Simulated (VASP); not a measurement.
# CsBe3Ag: single point with PBE

Crystal: CsBe3Ag.

```
CELL_PARAMETERS angstrom
3.96266 0.00000 0.00000
0.00000 3.96266 0.00000
0.00000 0.00000 7.32971
ATOMIC_POSITIONS crystal
Cs 0.50000 0.50000 0.72651
Be 0.50000 0.00000 0.30088
Be 0.00000 0.50000 0.30088
Be 0.00000 0.00000 0.39130
Ag 0.00000 0.00000 0.08082
```

```json
{"Program": "VASP 6.6.1", "Task": "single point", "Functional": "PBE", "Potentials or basis": "VASP PAW PBE potentials, release 64 (Cs_sv, Be, Ag)", "Cutoff": "600 eV", "k mesh": "10 × 10 × 6, shifted", "Occupations": "gaussian, width 0.1 eV", "Spin": "no spin polarisation"}
```

| Quantity | Value |
| --- | --- |
| Pressure | 0.1 GPa |
| Largest force | 0.016 eV/Å |
| Band gap on the k mesh | zero (bands 13 and 14 overlap by 0.81 eV) |

Forces in eV/Å, atoms in the order of the input:
```
Cs   0.000  0.000 -0.004
Be   0.000  0.000  0.000
Be   0.000  0.000  0.000
Be   0.000  0.000 -0.012
Ag   0.000  0.000  0.016
```

Stress tensor (GPa, compression positive):
```
 0.18  0.00  0.00
 0.00  0.18  0.00
 0.00  0.00 -0.11
```

Levels at points of the mesh, in eV from the Fermi level:
| k point | band 10 | band 11 | band 12 | band 13 | band 14 | band 15 | band 16 | band 17 |
| --- | --- | --- | --- | --- | --- | --- | --- | --- |
| (0.05, 0.05, 0.08) | -4.52 | -2.36 | -0.73 | -0.39 | -0.39 | 2.10 | 3.01 | 4.08 |

Run time: 98 s on 1 thread of Intel Xeon 8481C (shared host), peak memory 0.33 GiB.

Caveat: spin-orbit coupling is left out, which moves the levels of the heavy elements.
